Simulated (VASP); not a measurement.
# KTaO3 (Pm-3m) in VASP: relaxation of cell and atoms with LDA

Aim: the relaxation of cell and atoms of KTaO3 with LDA.

Program: VASP 6.6.1. These are calculated values, not measurements. Logs are shortened: lines on timing, memory, paths and dates and some standing lists are left out, and cuts for length are marked.

## 1. The cell of the first run

Symmetry: Pm-3m, No. 221, cubic system. Conventional cell: a = 3.988 Å, b = 3.988 Å, c = 3.988 Å, α = 90.00°, β = 90.00°, γ = 90.00°. K (site symmetry m-3m) has 12 O at 2.82 Å and 8 Ta at 3.45 Å within 3.7 Å. Within 2.6 Å of Ta (site symmetry m-3m) lie 6 O at 1.99 Å. Within 2.6 Å of O (site symmetry 4/mmm) lie 2 Ta at 1.99 Å.

## 2. Relaxation of cell and atoms, LDA

Input file INCAR:

```
SYSTEM = KTaO3
PREC     = Accurate       ! precision mode
ENCUT    = 600            ! plane-wave cutoff, eV
EDIFF    = 1E-7           ! SCF threshold, eV
ISMEAR   = 0              ! smearing method
SIGMA    = 0.01           ! smearing width, eV
LREAL    = .False.        ! projectors in reciprocal space
LASPH    = .True.         ! aspherical terms in the spheres
NELM     = 120            ! most SCF steps
ALGO     = Normal         ! electronic algorithm
ISIF     = 3              ! what is computed and relaxed
LWAVE    = .False.        ! write WAVECAR
LCHARG   = .False.        ! write CHGCAR
GGA      = CA             ! functional
IBRION   = 2              ! ionic algorithm
NSW      = 80             ! ionic steps
EDIFFG   = -0.05          ! ionic threshold
GGA_COMPAT= .False.      
NELMIN   = 4
```

Input file KPOINTS:

```
Automatic mesh
0
Gamma
  6 6 6
  0 0 0
```

Input file POSCAR:

```
KTaO3
1.0
    3.9883000000      0.0000000000      0.0000000000
    0.0000000000      3.9883000000      0.0000000000
    0.0000000000      0.0000000000      3.9883000000
K Ta O
1 1 3
Direct
    0.5000000000      0.5000000000      0.5000000000
    0.0000000000      0.0000000000      0.0000000000
    0.5000000000      0.0000000000      0.0000000000
    0.0000000000      0.0000000000      0.5000000000
    0.0000000000      0.5000000000      0.0000000000
```

Potentials or basis: VASP PAW LDA potentials, release 64 (K_sv, Ta_pv, O).

Launch:

```sh
$ cat potpaw_LDA.64/K_sv/POTCAR potpaw_LDA.64/Ta_pv/POTCAR potpaw_LDA.64/O/POTCAR > POTCAR
$ mpirun -np 1 vasp_std > vasp.out
```

OUTCAR:

```text
SYSTEM = KTaO3
   PREC = Accurate
   ENCUT = 600
   EDIFF = 1E-7
   ISMEAR = 0
   LREAL = .False.
   LASPH = .True.
   NELM = 120
   ISIF = 3
   GGA = CA
   IBRION = 2
   NSW = 80
   EDIFFG = -0.05
   NELMIN = 4

 ion  position               nearest neighbor table
   1  0.500  0.500  0.500-   3 2.82   4 2.82   5 2.82   3 2.82   5 2.82   3 2.82   4 2.82   3 2.82
                             4 2.82   5 2.82   5 2.82   4 2.82   2 3.45   2 3.45   2 3.45   2 3.45
   2  0.000  0.000  0.000-   3 1.99   4 1.99   5 1.99   4 1.99   5 1.99   3 1.99   1 3.45   1 3.45
                             1 3.45   1 3.45   1 3.45   1 3.45   1 3.45   1 3.45
   3  0.500  0.000  0.000-   2 1.99   2 1.99   1 2.82   1 2.82   1 2.82   1 2.82
   4  0.000  0.000  0.500-   2 1.99   2 1.99   1 2.82   1 2.82   1 2.82   1 2.82
   5  0.000  0.500  0.000-   2 1.99   2 1.99   1 2.82   1 2.82   1 2.82   1 2.82

  LATTYP: Found a simple cubic cell.
 ALAT       =     3.9883000000

  Lattice vectors:

 A1 = (   3.9883000000,   0.0000000000,   0.0000000000)
 A2 = (   0.0000000000,   3.9883000000,   0.0000000000)
 A3 = (   0.0000000000,   0.0000000000,   3.9883000000)

Analysis of symmetry for initial positions (statically):
=====================================================================
 Subroutine PRICEL returns:
 Original cell was already a primitive cell.

 Routine SETGRP: Setting up the symmetry group for a
 simple cubic supercell.

 Subroutine GETGRP returns: Found 48 space group operations
 (whereof 48 operations were pure point group operations)
 out of a pool of 48 trial point group operations.

The static configuration has the point symmetry O_h .

Analysis of symmetry for dynamics (positions and initial velocities):
=====================================================================
 Subroutine PRICEL returns:
 Original cell was already a primitive cell.

 Routine SETGRP: Setting up the symmetry group for a
 simple cubic supercell.

 Subroutine GETGRP returns: Found 48 space group operations
 (whereof 48 operations were pure point group operations)
 out of a pool of 48 trial point group operations.

The dynamic configuration has the point symmetry O_h .

 Subroutine INISYM returns: Found 48 space group operations
 (whereof 48 operations are pure point group operations),
 and found     1 'primitive' translations

----------------------------------------------------------------------------------------

                                     Primitive cell

[... 81 lines left out ...]
 SYSTEM =  KTaO3
   PREC   = accura    normal or accurate (medium, high low for compatibility)
   ISTART =      0    job   : 0-new  1-cont  2-samecut
   ICHARG =      2    charge: 1-file 2-atom 10-const
   ISPIN  =      1    spin polarized calculation?
   LNONCOLLINEAR =      F non collinear calculations
   LSORBIT =      F    spin-orbit coupling
   LASPH  =      T    aspherical Exc in radial PAW
   ENCUT  =  600.0 eV  44.10 Ry    6.64 a.u.   7.97  7.97  7.97*2*pi/ulx,y,z
   NELM   =    120;   NELMIN=  4; NELMDL= -5     # of ELM steps
   EDIFF  = 0.1E-06   stopping-criterion for ELM
   LREAL  =      F    real-space projection
   EDIFFG = -.5E-01   stopping-criterion for IOM
   NSW    =     80    number of steps for IOM
   IBRION =      2    ionic relax: 0-MD 1-quasi-New 2-CG
   NFREE  =      1    steps in history (QN), initial steepest desc. (CG)
   ISIF   =      3    stress and relaxation
   ISYM   =      2    0-nonsym 1-usesym 2-fastsym
   POTIM  = 0.5000    time-step for ionic-motion
   TEBEG  =    0.0;   TEEND  =   0.0 temperature during run
   PSTRESS=    0.0 pullay stress
   NELECT =      38.0000    total number of electrons
   NUPDOWN=      -1.0000    fix difference up-down
   EMIN   =  10.00;   EMAX   =-10.00  energy-range for DOS
   EFERMI =   0.00;   METHOD = LEGACY
   ISMEAR =     0;   SIGMA  =   0.01  broadening in eV -4-tet -1-fermi 0-gaus
   EFERMI_NEDOS =   21; number of points for ismear=-14 and -15
   IALGO  =     38    algorithm
   IMIX   =      4    mixing-type and parameters
     AMIX     =   0.40;   BMIX     =  1.00
     AMIX_MAG =   1.60;   BMIX_MAG =  1.00
  volume/ion in A,a.u.               =      12.69        85.62
  Fermi-wavevector in a.u.,A,eV,Ry     =   1.380008  2.607837 25.911228  1.904422
  Thomas-Fermi vector in A             =   2.504925
   LORBIT       =      0    0 simple, 1 ext, 2 COOP (PROOUT), +10 PAW based schemes
   GGA     = CA    functional components
   LHFCALC =     F    Hartree Fock is set to
   AEXX    =    0.0000 exact exchange contribution
   IVDW    =     0    specifies the selected vdW correction
   LEPSILON=     F    determine dielectric tensor
   LRPA    =     F    only Hartree local field effects (RPA)
 conjugate gradient relaxation of ions
 non-spin polarized calculation
 Gauss-broadening in eV      SIGMA  =   0.01
  energy-cutoff  :      600.00
  volume of cell :       63.44
 maximum number of plane-waves:      2176
 NGX is ok and might be reduce to    32

--------------------------------------- Ionic step        1  -------------------------------------------

 number of electron      37.9999990 magnetization

 Free energy of the ion-electron system (eV)
  ---------------------------------------------------
  ext. energy  EPLUGINS =         0.00000000
  ---------------------------------------------------
  free energy    TOTEN  =       -45.04881849 eV

  energy without entropy =      -45.04881849  energy(sigma->0) =      -45.04881849

------------------------ aborting loop because EDIFF is reached ----------------------------------------

  FORCE on cell =-STRESS in cart. coord.  units (eV):
  Direction    XX          YY          ZZ          XY          YZ          ZX
  --------------------------------------------------------------------------------------
  -------------------------------------------------------------------------------------
  Total       -1.8320149     -1.8320149     -1.8320149      0.0000000      0.0000000     -0.0000000
  in kB      -46.2675112    -46.2675112    -46.2675112      0.0000000      0.0000000     -0.0000000
  external PRESSURE =     -46.2675112 kB  Pullay stress =       0.0000000 kB
[... 65 lines left out ...]
--------------------------------------- Ionic step        3  -------------------------------------------

 number of electron      37.9999982 magnetization

 Free energy of the ion-electron system (eV)
  ---------------------------------------------------
  ext. energy  EPLUGINS =         0.00000000
  ---------------------------------------------------
  free energy    TOTEN  =       -45.06948093 eV

  energy without entropy =      -45.06948093  energy(sigma->0) =      -45.06948093

 E-fermi :   1.8272     XC(G=0): -11.5431

 val. band max:        1.6778627918   @ k =   0.5000   0.5000   0.5000
 cond. band min:       3.7434039821   @ k =   0.0000   0.0000   0.0000
 fundamental gap:      2.0655411904
 Fermi energy:         1.8272493611

 k-point     1 :       0.0000    0.0000    0.0000
  band No.  band energies     occupation
      1     -32.1390      2.00000
      2     -32.1390      2.00000
      3     -32.1390      2.00000
      4     -25.1794      2.00000
      5     -15.6608      2.00000
      6     -14.9163      2.00000
[... 541 lines left out ...]
  FREE ENERGIE OF THE ION-ELECTRON SYSTEM (eV)
  ---------------------------------------------------
  free  energy   TOTEN  =       -45.0694809251 eV

  energy  without entropy=      -45.0694809251  energy(sigma->0) =      -45.06948093

 reached required accuracy - stopping structural energy minimisation
```

OSZICAR:

```text
N       E                     dE             d eps       ncg     rms          rms(c)
DAV:   1     0.369129955134E+03    0.36913E+03   -0.22767E+04   920   0.185E+03
[... 28 lines left out ...]
DAV:   3    -0.450727946984E+02    0.33466E-01   -0.59950E-02  1154   0.248E+00    0.798E-01
DAV:   4    -0.450691704264E+02    0.36243E-02   -0.21261E-02  1305   0.981E-01    0.447E-01
DAV:   5    -0.450694467784E+02   -0.27635E-03   -0.15315E-03  1415   0.245E-01    0.113E-01
DAV:   6    -0.450694803052E+02   -0.33527E-04   -0.43462E-04  1321   0.140E-01    0.326E-02
DAV:   7    -0.450694801924E+02    0.11279E-06   -0.27337E-05  1346   0.314E-02    0.109E-02
DAV:   8    -0.450694809111E+02   -0.71873E-06   -0.14607E-06  1357   0.791E-03    0.163E-03
DAV:   9    -0.450694809251E+02   -0.13967E-07   -0.42465E-08   705   0.173E-03
   3 F= -.45069481E+02 E0= -.45069481E+02  d E =-.206624E-01
```

CONTCAR:

```text
KTaO3
   1.00000000000000
     3.9589332366280003    0.0000000000000000   -0.0000000000000000
     0.0000000000000000    3.9589332366280003   -0.0000000000000000
     0.0000000000000000    0.0000000000000000    3.9589332366280003
  K               Ta              O
     1     1     3
Direct
     0.5000000000000000    0.5000000000000000    0.5000000000000000
     0.0000000000000000    0.0000000000000000    0.0000000000000000
     0.5000000000000000    0.0000000000000000    0.0000000000000000
     0.0000000000000000    0.0000000000000000    0.5000000000000000
     0.0000000000000000    0.5000000000000000    0.0000000000000000

  0.00000000E+00  0.00000000E+00  0.00000000E+00
  0.00000000E+00  0.00000000E+00  0.00000000E+00
  0.00000000E+00  0.00000000E+00  0.00000000E+00
  0.00000000E+00  0.00000000E+00  0.00000000E+00
  0.00000000E+00  0.00000000E+00  0.00000000E+00
```

It took 61 s on 1 thread of Intel Xeon 8481C, shared host; peak memory 0.19 GiB.

What came out:

- Free energy: -45.0695 eV
- Relaxed volume: 12.41 Å³/atom
- Relaxed cell: a = 3.959 Å, b = 3.959 Å, c = 3.959 Å, α = 90.00°, β = 90.00°, γ = 90.00°
- Space group after relaxing (to 0.1 Å): Pm-3m (No. 221)
- Energy gained by relaxing: 4.1 meV/atom
- Ionic steps: 3
- Pressure after relaxing: 0.0 GPa
- Band gap on the k mesh: 2.07 eV (least direct gap 2.68 eV)

The path:
```
step  energy change (eV)  largest force (eV/Å)  pressure (GPa)  volume (Å³)
   1              0.0000                0.0000           -4.63        63.44
   2              0.0214                0.0000            7.28        60.14
   3             -0.0207                0.0000           -0.04        62.05
```

Final structure:
```
K Ta O
1.0
     3.95893    0.00000    0.00000
     0.00000    3.95893    0.00000
     0.00000    0.00000    3.95893
K Ta O
1 1 3
Direct
  0.50000 0.50000 0.50000
  0.00000 0.00000 0.00000
  0.50000 0.00000 0.00000
  0.00000 0.00000 0.50000
  0.00000 0.50000 0.00000
```

Levels at points of the mesh, in eV from the valence-band top:
```
           k point  band 15  band 16  band 17  band 18  band 19  band 20  band 21  band 22  band 23
(0.00, 0.00, 0.00)    -1.11    -1.11    -0.61    -0.61    -0.61     2.07     2.07     2.07     6.56
(0.50, 0.00, 0.00)    -2.35    -2.24    -1.62    -0.85    -0.85     2.24     5.08     5.08     7.06
(0.50, 0.50, 0.00)    -2.98    -1.60    -1.48    -1.48    -0.04     5.12     5.12     6.44     7.94
(0.50, 0.50, 0.50)    -4.02    -4.02     0.00     0.00     0.00     6.60     6.60     6.60     8.79
```

Caveat: spin-orbit coupling is left out, which moves the levels of the heavy elements. A k mesh can miss the band edges.
